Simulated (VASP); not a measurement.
# W (Im-3m) in VASP: single point with PBE

Aim: the single point of W with PBE.

All numbers are computed with VASP 6.6.1; they aren't measurements. Logs are shortened: lines on timing, memory, paths and dates and some standing lists are left out, and cuts for length are marked.

### Step 1. The cell of the first run

It takes space group Im-3m (No. 229, cubic). Conventional cell: a = 3.184 Å, b = 3.184 Å, c = 3.184 Å, α = 90.00°, β = 90.00°, γ = 90.00°. W (site symmetry m-3m) has 14 W at 2.76 to 3.18 Å within 3.6 Å.

### Step 2. Single point, PBE

The input, INCAR:

```
SYSTEM = W
PREC = Accurate
ENCUT = 500
EDIFF = 1E-6
ISMEAR = 0
SIGMA = 0.1
LREAL = .FALSE.
LASPH = .TRUE.
NELM = 120
ALGO = Normal
ISIF = 2
LWAVE = .FALSE.
LCHARG = .FALSE.
GGA = PE
NBANDS = 13
GGA_COMPAT = .FALSE.
```

The input, KPOINTS:

```
Automatic mesh
0
G
  18 18 18
  0 0 0
```

The input, POSCAR:

```
W
1.0
   -1.5918580606      1.5918580606      1.5918580606
    1.5918580606     -1.5918580606      1.5918580606
    1.5918580606      1.5918580606     -1.5918580606
W
1
Direct
    0.0000000000      0.0000000000      0.0000000000
```

Potentials or basis: VASP PAW PBE potentials, release 64 (W_sv).

On the command line:

```
$ cat potpaw_PBE.64/W_sv/POTCAR > POTCAR
$ mpirun -np 1 vasp_std > vasp.out
```

OUTCAR:

```text
SYSTEM = W
   PREC = Accurate
   ENCUT = 500
   EDIFF = 1E-6
   ISMEAR = 0
   LREAL = .FALSE.
   LASPH = .TRUE.
   NELM = 120
   ISIF = 2
   GGA = PE

 ion  position               nearest neighbor table
   1  0.000  0.000  0.000-

  LATTYP: Found a body centered cubic cell.
 ALAT       =     3.1837161212

  Lattice vectors:

 A1 = (  -1.5918580606,   1.5918580606,   1.5918580606)
 A2 = (   1.5918580606,  -1.5918580606,   1.5918580606)
 A3 = (   1.5918580606,   1.5918580606,  -1.5918580606)

Analysis of symmetry for initial positions (statically):
=====================================================================
 Subroutine PRICEL returns:
 Original cell was already a primitive cell.

 Routine SETGRP: Setting up the symmetry group for a
 body centered cubic supercell.

 Subroutine GETGRP returns: Found 48 space group operations
 (whereof 48 operations were pure point group operations)
 out of a pool of 48 trial point group operations.

The static configuration has the point symmetry O_h .

Analysis of symmetry for dynamics (positions and initial velocities):
=====================================================================
 Subroutine PRICEL returns:
 Original cell was already a primitive cell.

 Routine SETGRP: Setting up the symmetry group for a
 body centered cubic supercell.

 Subroutine GETGRP returns: Found 48 space group operations
 (whereof 48 operations were pure point group operations)
 out of a pool of 48 trial point group operations.

The dynamic configuration has the point symmetry O_h .

 Subroutine INISYM returns: Found 48 space group operations
 (whereof 48 operations are pure point group operations),
 and found     1 'primitive' translations

----------------------------------------------------------------------------------------

                                     Primitive cell

  volume of cell :      16.1352

  direct lattice vectors                    reciprocal lattice vectors
    -1.591858061  1.591858061  1.591858061     0.000000000  0.314098356  0.314098356
     1.591858061 -1.591858061  1.591858061     0.314098356  0.000000000  0.314098356
     1.591858061  1.591858061 -1.591858061     0.314098356  0.314098356  0.000000000

  length of vectors
     2.757179039  2.757179039  2.757179039     0.444202155  0.444202155  0.444202155

  position of ions in fractional coordinates (direct lattice)
     0.000000000  0.000000000  0.000000000

  ion indices of the primitive-cell ions
   primitive index   ion index
                 1           1

----------------------------------------------------------------------------------------

 KPOINTS: Automatic mesh

Automatic generation of k-mesh.
 Grid dimensions read from file:
 generate k-points for:   18   18   18

 Generating k-lattice:

  Cartesian coordinates                     Fractional coordinates (reciprocal lattice)
     0.000000000  0.017449909  0.017449909     0.055555556  0.000000000  0.000000000
     0.017449909  0.000000000  0.017449909     0.000000000  0.055555556  0.000000000
     0.017449909  0.017449909  0.000000000     0.000000000  0.000000000  0.055555556

  Length of vectors
     0.024677898  0.024677898  0.024677898

  Shift w.r.t. Gamma in fractional coordinates (k-lattice)
     0.000000000  0.000000000  0.000000000

 Subroutine IBZKPT returns following result:
 ===========================================

 Found    195 irreducible k-points:

 Following reciprocal coordinates:
            Coordinates               Weight
  0.000000  0.000000  0.000000      1.000000
  0.055556  0.000000  0.000000     12.000000
  0.111111  0.000000  0.000000     12.000000
  0.166667  0.000000  0.000000     12.000000
  0.222222  0.000000  0.000000     12.000000
  0.277778  0.000000  0.000000     12.000000
[... 16 lines left out ...]
  0.333333  0.111111  0.000000     48.000000
  0.388889  0.111111  0.000000     48.000000
 [... further k-points ...]
   k-points           NKPTS =    195   k-points in BZ     NKDIM =    195   number of bands    NBANDS=     13
   number of dos      NEDOS =    301   number of ions     NIONS =      1
   total plane-waves  NPLWV =   8000
   dimension x,y,z NGX =    20 NGY =   20 NGZ =   20
   dimension x,y,z NGXF=    40 NGYF=   40 NGZF=   40
   ions per type =               1
   NGX,Y,Z   is equivalent  to a cutoff of  12.06, 12.06, 12.06 a.u.
   NGXF,Y,Z  is equivalent  to a cutoff of  24.12, 24.12, 24.12 a.u.
 SYSTEM =  W
   PREC   = accura    normal or accurate (medium, high low for compatibility)
   ISTART =      0    job   : 0-new  1-cont  2-samecut
   ICHARG =      2    charge: 1-file 2-atom 10-const
   ISPIN  =      1    spin polarized calculation?
   LNONCOLLINEAR =      F non collinear calculations
   LSORBIT =      F    spin-orbit coupling
   LASPH  =      T    aspherical Exc in radial PAW
   ENCUT  =  500.0 eV  36.75 Ry    6.06 a.u.   5.03  5.03  5.03*2*pi/ulx,y,z
   NELM   =    120;   NELMIN=  2; NELMDL= -5     # of ELM steps
   EDIFF  = 0.1E-05   stopping-criterion for ELM
   LREAL  =      F    real-space projection
   EDIFFG = 0.1E-04   stopping-criterion for IOM
   NSW    =      0    number of steps for IOM
   IBRION =     -1    ionic relax: 0-MD 1-quasi-New 2-CG
   NFREE  =      0    steps in history (QN), initial steepest desc. (CG)
   ISIF   =      2    stress and relaxation
   ISYM   =      2    0-nonsym 1-usesym 2-fastsym
   POTIM  = 0.5000    time-step for ionic-motion
   TEBEG  =    0.0;   TEEND  =   0.0 temperature during run
   PSTRESS=    0.0 pullay stress
   NELECT =      14.0000    total number of electrons
   NUPDOWN=      -1.0000    fix difference up-down
   EMIN   =  10.00;   EMAX   =-10.00  energy-range for DOS
   EFERMI =   0.00;   METHOD = LEGACY
   ISMEAR =     0;   SIGMA  =   0.10  broadening in eV -4-tet -1-fermi 0-gaus
   EFERMI_NEDOS =   21; number of points for ismear=-14 and -15
   IALGO  =     38    algorithm
   IMIX   =      4    mixing-type and parameters
     AMIX     =   0.40;   BMIX     =  1.00
     AMIX_MAG =   1.60;   BMIX_MAG =  1.00
  volume/ion in A,a.u.               =      16.14       108.89
  Fermi-wavevector in a.u.,A,eV,Ry     =   1.561444  2.950702 33.172479  2.438108
  Thomas-Fermi vector in A             =   2.664509
   LORBIT       =      0    0 simple, 1 ext, 2 COOP (PROOUT), +10 PAW based schemes
   GGA     = PE    functional components
   LHFCALC =     F    Hartree Fock is set to
   AEXX    =    0.0000 exact exchange contribution
   IVDW    =     0    specifies the selected vdW correction
   LEPSILON=     F    determine dielectric tensor
   LRPA    =     F    only Hartree local field effects (RPA)
 non-spin polarized calculation
 Gauss-broadening in eV      SIGMA  =   0.10
  energy-cutoff  :      500.00
  volume of cell :       16.14
 maximum number of plane-waves:       420
   NGX =  9   NGY =  9   NGZ =  9

 number of electron      14.0000000 magnetization

 Free energy of the ion-electron system (eV)
  ---------------------------------------------------
  ext. energy  EPLUGINS =         0.00000000
  ---------------------------------------------------
  free energy    TOTEN  =       -12.95107999 eV

  energy without entropy =      -12.94750700  energy(sigma->0) =      -12.94929350

 E-fermi :  11.1874     XC(G=0): -13.5400

 val. band max:       11.1832962045   @ k =  -0.2778   0.3333   0.2222
 cond. band min:      11.1995624232   @ k =   0.5000   0.5000   0.2222
 fundamental gap:      0.0162662187
 Fermi energy:        11.1874328565

 k-point     1 :       0.0000    0.0000    0.0000
  band No.  band energies     occupation
      1     -63.0132      2.00000
      2     -26.6011      2.00000
      3     -26.6011      2.00000
      4     -26.6011      2.00000
      5       1.6497      2.00000
      6       9.9916      2.00000
      7       9.9916      2.00000
      8       9.9916      2.00000
      9      13.4104      0.00000
     10      13.4104      0.00000
     11      25.6647      0.00000
     12      25.6647      0.00000
     13      25.6647      0.00000

 k-point     2 :       0.0556    0.0000    0.0000
  band No.  band energies     occupation
      1     -63.0096      2.00000
      2     -26.6407      2.00000
      3     -26.6135      2.00000
      4     -26.6013      2.00000
      5       1.7964      2.00000
      6       9.9023      2.00000
      7       9.9718      2.00000
      8      10.1325      2.00000
      9      13.2668      0.00000
     10      13.4113      0.00000
     11      25.7901      0.00000
     12      25.9146      0.00000
     13      26.0227      0.00000

 k-point     3 :       0.1111    0.0000    0.0000
  band No.  band energies     occupation
      1     -62.9989      2.00000
      2     -26.7534      2.00000
      3     -26.6490      2.00000
      4     -26.6018      2.00000
      5       2.2207      2.00000
      6       9.6556      2.00000
      7       9.8859      2.00000
      8      10.5511      2.00000
      9      12.9584      0.00000
     10      13.4209      0.00000
     11      26.1032      0.00000
     12      26.6414      0.00000
     13      26.9346      0.00000

 k-point     4 :       0.1667    0.0000    0.0000
  band No.  band energies     occupation
      1     -62.9825      2.00000
      2     -26.9229      2.00000
      3     -26.7030      2.00000
      4     -26.6026      2.00000
      5       2.8713      2.00000
      6       9.3034      2.00000
      7       9.6911      2.00000
      8      11.2330      0.51914
      9      12.7300      0.00000
     10      13.4565      0.00000
     11      26.3721      0.00000
     12      27.7877      0.00000
     13      27.8970      0.00000

 k-point     5 :       0.2222    0.0000    0.0000
  band No.  band energies     occupation
      1     -62.9623      2.00000
      2     -27.1259      2.00000
      3     -26.7684      2.00000
      4     -26.6036      2.00000
      5       3.6476      2.00000
      6       8.9067      2.00000
      7       9.4469      2.00000
      8      12.1530      0.00000
      9      12.7234      0.00000
     10      13.5360      0.00000
     11      26.1833      0.00000
     12      27.9649      0.00000
     13      29.2816      0.00000
[... 257 lines left out ...]
 k-point    22 :       0.2778    0.1111    0.0000
  band No.  band energies     occupation
      1     -62.9150      2.00000
      2     -27.5274      2.00000
      3     -26.9253      2.00000
      4     -26.6575      2.00000
      5       5.2650      2.00000
      6       8.2201      2.00000
      7       9.2283      2.00000
      8      12.8210      0.00000
      9      14.1116      0.00000
     10      15.1763      0.00000
     11      24.2572      0.00000
     12      25.6848      0.00000
     13      30.0232      0.00000

 k-point    23 :       0.3333    0.1111    0.0000
  band No.  band energies     occupation
      1     -62.8995      2.00000
      2     -27.6572      2.00000
      3     -26.9885      2.00000
      4     -26.6597      2.00000
      5       5.4474      2.00000
      6       7.9935      2.00000
      7       9.8630      2.00000
      8      13.0950      0.00000
      9      14.2491      0.00000
     10      16.4439      0.00000
     11      22.9930      0.00000
     12      24.4132      0.00000
     13      28.7473      0.00000

 k-point    24 :       0.3889    0.1111    0.0000
  band No.  band energies     occupation
      1     -62.8892      2.00000
      2     -27.7406      2.00000
      3     -27.0299      2.00000
      4     -26.6610      2.00000
      5       5.4550      2.00000
      6       7.8546      2.00000
      7      10.5750      2.00000
      8      13.1764      0.00000
      9      14.4706      0.00000
     10      17.4635      0.00000
     11      21.8627      0.00000
     12      23.6646      0.00000
     13      27.7455      0.00000

 [... further k-points ...]

------------------------ aborting loop because EDIFF is reached ----------------------------------------

  FORCE on cell =-STRESS in cart. coord.  units (eV):
  Direction    XX          YY          ZZ          XY          YZ          ZX
  --------------------------------------------------------------------------------------
  -------------------------------------------------------------------------------------
  Total        0.0433484      0.0433484      0.0433484      0.0000000      0.0000000      0.0000000
  in kB        4.3043851      4.3043851      4.3043851      0.0000000      0.0000000      0.0000000
  external PRESSURE =       4.3043851 kB  Pullay stress =       0.0000000 kB

 VOLUME and BASIS-vectors are now :
 -----------------------------------------------------------------------------
  energy-cutoff  :      500.00
  volume of cell :       16.14
      direct lattice vectors                 reciprocal lattice vectors
    -1.591858061  1.591858061  1.591858061     0.000000000  0.314098356  0.314098356
     1.591858061 -1.591858061  1.591858061     0.314098356  0.000000000  0.314098356
     1.591858061  1.591858061 -1.591858061     0.314098356  0.314098356  0.000000000

 POSITION                                       TOTAL-FORCE (eV/Angst)
 -----------------------------------------------------------------------------------
      0.00000      0.00000      0.00000        -0.000000      0.000000      0.000000
 -----------------------------------------------------------------------------------
    total drift:                                0.000000     -0.000000      0.000000

  FREE ENERGIE OF THE ION-ELECTRON SYSTEM (eV)
  ---------------------------------------------------
  free  energy   TOTEN  =       -12.9510799918 eV

  energy  without entropy=      -12.9475070022  energy(sigma->0) =      -12.94929350
```

It took 25 s on 1 thread of Intel Xeon (Emerald Rapids), shared host; peak memory 0.15 GiB.

What came out:

* Free energy: -12.9511 eV
* Pressure: 0.4 GPa
* Band gap on the k mesh: zero (bands 7 and 8 overlap by 6.24 eV)

Levels at points of the mesh, in eV from the Fermi level:
```csv
k point,band 4,band 5,band 6,band 7,band 8,band 9,band 10,band 11
"(0.00, 0.00, 0.00)",-37.79,-9.54,-1.20,-1.20,-1.20,2.22,2.22,14.48
"(0.50, 0.00, 0.00)",-37.79,-6.16,-3.48,0.62,2.11,3.06,6.00,10.80
"(0.50, 0.50, 0.50)",-38.64,-5.69,-5.69,5.04,5.04,5.04,8.11,8.11
```

Caveat: spin-orbit coupling is left out, which moves the levels of the heavy elements.
